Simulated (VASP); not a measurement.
PbS, 4 atoms in the cell. It takes space group Cmc2_1 (No. 36, orthorhombic). Conventional cell: a = 4.114 Å, b = 7.132 Å, c = 7.560 Å, α = 90.00°, β = 90.00°, γ = 90.00°. Within 3.8 Å of Pb (site symmetry m) lie 6 S at 2.84 to 3.26 Å and 2 Pb at 3.78 Å. S (site symmetry m) has 6 Pb at 2.84 to 3.26 Å within 3.7 Å. 

| Property | Result |
| --- | --- |
| Program | VASP 6.6.1 |
| Task | single point |
| Functional | LDA |
| Potentials or basis | VASP PAW LDA potentials, release 64 (Pb_d, S) |
| Cutoff | 500 eV |
| k mesh | 5 × 5 × 3 |
| Occupations | gaussian, width 0.01 eV |
| Spin | no spin polarisation |
| Dipole correction | no |
| Further INCAR settings | ALGO = Normal; EDIFF = 1e-06; NBANDS = 28 |

Potentials or basis: VASP PAW LDA potentials, release 64 (Pb_d, S).

The run is started by

```bash
$ cat potpaw_LDA.64/Pb_d/POTCAR potpaw_LDA.64/S/POTCAR > POTCAR
$ mpirun -np 1 vasp_std > vasp.out
```

Hardware: 1 thread of AMD EPYC 7R13 Processor (Zen 3), on a shared host.

**Question.** Estimate the wall time of this run.

**Answer.** Run time: 32 s on 1 thread of AMD EPYC 7R13 Processor (Zen 3), on a shared host, peak memory 0.17 GiB. Counts: scf iterations 13, k points 18.
